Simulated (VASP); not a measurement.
Wanted: the native input for a VASP 6.6.1 run.

* Task: single point
* Functional: r2SCAN
* Potentials or basis: VASP PAW PBE potentials, release 64 (Ti_sv, N_h)
* Cutoff: 1460 eV
* k mesh: 8 × 8 × 8
* Occupations: gaussian, width 0.03 eV
* Spin: collinear spin
* Starting moments: [1.0, 0.0] μB
* Hubbard terms: Ti d U = 3.0 eV
* Dipole correction: no
* Further INCAR settings: ALGO = Normal; EDIFF = 1e-06; NBANDS = 20

Crystal: TiN.

```
Ti N
1.0
     0.00000    2.11250    2.11250
     2.11250    0.00000    2.11250
     2.11250    2.11250    0.00000
Ti N
1 1
Direct
  0.00000 0.00000 0.00000
  0.50000 0.50000 0.50000
```

One way to write it, as run:

POSCAR

```
TiN
1.0
    0.0000000000      2.1125000000      2.1125000000
    2.1125000000      0.0000000000      2.1125000000
    2.1125000000      2.1125000000      0.0000000000
Ti N
1 1
Direct
    0.0000000000      0.0000000000      0.0000000000
    0.5000000000      0.5000000000      0.5000000000
```

INCAR.step1

```
SYSTEM = TiN
PREC = Accurate
ENCUT = 1460
ISMEAR = 0
SIGMA = 0.03
LREAL = .False.
LASPH = .True.
NELM = 200
ISPIN = 2
MAGMOM = 1 0
LMAXMIX = 4
LDAU = .True.
LDAUTYPE = 2
LDAUL = 2 -1
LDAUU = 3 0
LDAUJ = 0 0
NBANDS = 20
GGA = PE
ALGO = Normal
EDIFF = 1E-5
LWAVE = .True.
LCHARG = .False.
GGA_COMPAT = .False.
```

INCAR.step2

```
SYSTEM = TiN
PREC = Accurate
ENCUT = 1460
EDIFF = 1E-6
ISMEAR = 0
SIGMA = 0.03
LREAL = .False.
LASPH = .True.
NELM = 200
ALGO = Normal
ISIF = 2
LWAVE = .False.
LCHARG = .False.
ISPIN = 2
MAGMOM = 1 0
LORBIT = 11
LMAXMIX = 4
LDAU = .True.
LDAUTYPE = 2
LDAUL = 2 -1
LDAUU = 3 0
LDAUJ = 0 0
LDAUPRINT = 1
METAGGA = R2SCAN
LMIXTAU = .True.
NBANDS = 20
ISTART = 1
GGA_COMPAT = .False.
```

KPOINTS

```
Automatic mesh
0
Gamma
  8 8 8
  0 0 0
```

Potentials or basis: VASP PAW PBE potentials, release 64 (Ti_sv, N_h).

Run with:

```console
$ cat potpaw_PBE.64/Ti_sv/POTCAR potpaw_PBE.64/N_h/POTCAR > POTCAR
$ cp INCAR.step1 INCAR
$ mpirun -np 1 vasp_std > vasp.out
$ cp INCAR.step2 INCAR
$ mpirun -np 1 vasp_std > vasp.out
```

Results of the run:

| Quantity | Value |
| --- | --- |
| Pressure | 13.0 GPa |
| Net moment | 0.19 μB per cell |
| Site moments | Ti +0.15; N +0.00 μB |
| Valence electrons inside the program's atomic spheres | Ti 10.29; N 2.25 |

Caveat: the cell stands under pressure; a moment this small can come from the mesh or the smearing; the PAW data sets were made with another functional, which shifts forces and pressure a little.

Run time: 9.4 min on 1 thread of AMD EPYC 7R43 64-Core Processor (Zen 3), on a shared host, peak memory 0.34 GiB.
